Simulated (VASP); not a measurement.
A run of VASP 6.6.1:

Contents of INCAR:

```
SYSTEM = CsMg3
ALGO     = Normal         ! electronic algorithm
EDIFF    = 1E-6           ! SCF threshold, eV
ENCUT    = 600            ! plane-wave cutoff, eV
GGA      = PE             ! functional
GGA_COMPAT= .FALSE.      
ISIF     = 2              ! what is computed and relaxed
ISMEAR   = -1             ! smearing method
LASPH    = .TRUE.         ! aspherical terms in the spheres
LCHARG   = .FALSE.        ! write CHGCAR
LREAL    = .FALSE.        ! projectors in reciprocal space
LWAVE    = .FALSE.        ! write WAVECAR
NBANDS   = 16             ! bands
NELM     = 120            ! most SCF steps
PREC     = Accurate       ! precision mode
SIGMA    = 0.05           ! smearing width, eV
```

File KPOINTS:

```
k-points
0
G
  7 6 3
  0 0 0
```

Contents of POSCAR:

```
CsMg3
1.0
    3.7526040000      0.0000000000      0.0000000000
    0.0000000000      4.9007570000      0.0000000000
    0.0000000000      0.0000000000      8.4345170000
Cs Mg
1 3
Direct
    0.5000000000      0.0000000000      0.1375930000
    0.5000000000      0.5000000000      0.7490380000
    0.0000000000      0.5000000000      0.4491800000
    0.0000000000      0.0000000000      0.6641890000
```

Potentials or basis: VASP PAW PBE potentials, release 64 (Cs_sv, Mg).

Command:

```bash
$ cat potpaw_PBE.64/Cs_sv/POTCAR potpaw_PBE.64/Mg/POTCAR > POTCAR
$ mpirun -np 1 vasp_std > vasp.out
```

Hardware: 1 thread of Intel Xeon 8481C, on a shared host.

Problem. How long does it take, and how much memory?

Solution. It took 85 s on 1 thread of Intel Xeon 8481C, on a shared host, peak memory 0.33 GiB. Counts: scf iterations 12, k points 32.
